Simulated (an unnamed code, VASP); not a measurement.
**Two plane-wave programs on MgF**

```xyz
2
Lattice="0.0000 2.4585 2.4585 2.4585 0.0000 2.4585 2.4585 2.4585 0.0000" Properties=species:S:1:pos:R:3 pbc="T T T"
Mg    0.0000    0.0000    0.0000
F     2.4585    2.4585    2.4585
```

Alike in both runs: functional PBE; k mesh 20 × 20 × 20; occupations gaussian, width 0.1 eV; no spin polarisation.

The unnamed code relaxed the structure, and its values are those at the end. VASP's run is a single point on that final structure, the one shown.

```csv
,VASP,unnamed code
version,VASP 6.6.1,unnamed code
potentials or method,"VASP PAW PBE potentials, release 64 (Mg, F)","scalar-relativistic, plane waves, PAW"
plane-wave cutoff (eV),520,420
valence electrons in the cell,9,17
```

|  | VASP | unnamed code | unnamed code less VASP |
| --- | --- | --- | --- |
| gap on the k mesh at the Fermi level (eV) | none | none | - |
| pressure (GPa) | -0.4 | 0.0 | +0.43 |

A gap of «none» marks a metal or a gap that the smearing closes. VASP's potentials hold 9 valence electrons a cell and the unnamed code's 17, so a difference there can come from the potentials and not from the codes.

Time and hardware:

|  | unnamed code | VASP |
| --- | --- | --- |
| wall time | 11 s | not given |
| run on | 1 thread | 1 core |
| processor | Arm Neoverse V2 | Intel Xeon Platinum 8488C (Sapphire Rapids) |
| launch command | `dft run input.yaml --threads 1 --pin off --max-ram 2560MiB --backend cpu --events-out ev --progress --plain --runs-dir out` | `mpirun -np 1 vasp_std > vasp.out` |

Each time is that of a single run on a host shared with other jobs, which can slow it. The unnamed code's time covers its whole relaxation, of 2 steps. The unnamed code was a development build.
